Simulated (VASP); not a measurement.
The system is ZnAu.

```
Zn Au
1.0
     3.15005    0.00000    0.00000
     0.00000    3.15005    0.00000
     0.00000    0.00000    3.15005
Zn Au
1 1
Cartesian
  1.5750 1.5750 1.5750
  0.0000 0.0000 0.0000
```

- Program: VASP 6.6.1
- Task: relaxation of cell and atoms
- Functional: PBE
- Potentials or basis: VASP PAW PBE potentials, release 64 (Zn, Au)
- Cutoff: 600 eV
- k mesh: 6 × 6 × 6
- Occupations: gaussian, width 0.1 eV
- Spin: no spin polarisation

At the start: pressure 4.8 GPa; volume 15.63 Å³/atom.

**Question.** Where does the relaxation end?

**Answer.** Over 3 steps the energy falls by 8.7 meV/atom and the volume is 16.24 Å³/atom (+3.9 %); space group Pm-3m (No. 221, to 0.1 Å) before and after.

Step by step:
```
step  energy change (eV)  largest force (eV/Å)  pressure (GPa)  volume (Å³)
   1              0.0000                0.0000            4.82        31.26
   2             -0.0080                0.0000           -3.12        33.43
   3             -0.0175                0.0000           -0.02        32.48
```

Final structure:
```cif
data_structure
_symmetry_space_group_name_H-M 'P 1'
_symmetry_Int_Tables_number 1
_cell_length_a 3.1905
_cell_length_b 3.1905
_cell_length_c 3.1905
_cell_angle_alpha 90.000
_cell_angle_beta 90.000
_cell_angle_gamma 90.000
_cell_volume 32.48
loop_
_atom_site_label
_atom_site_type_symbol
_atom_site_fract_x
_atom_site_fract_y
_atom_site_fract_z
_atom_site_occupancy
Zn1 Zn 0.50000 0.50000 0.50000 1
Au1 Au 0.00000 0.00000 0.00000 1
```

Cost: the PBE cell relaxation behind this (2 atoms in its input) took 50 s (wall time) on one MPI rank of virtual AMD Turin. The command was `mpirun -np 1 vasp_std > vasp.out`. The host was shared with other jobs, which can slow a run.
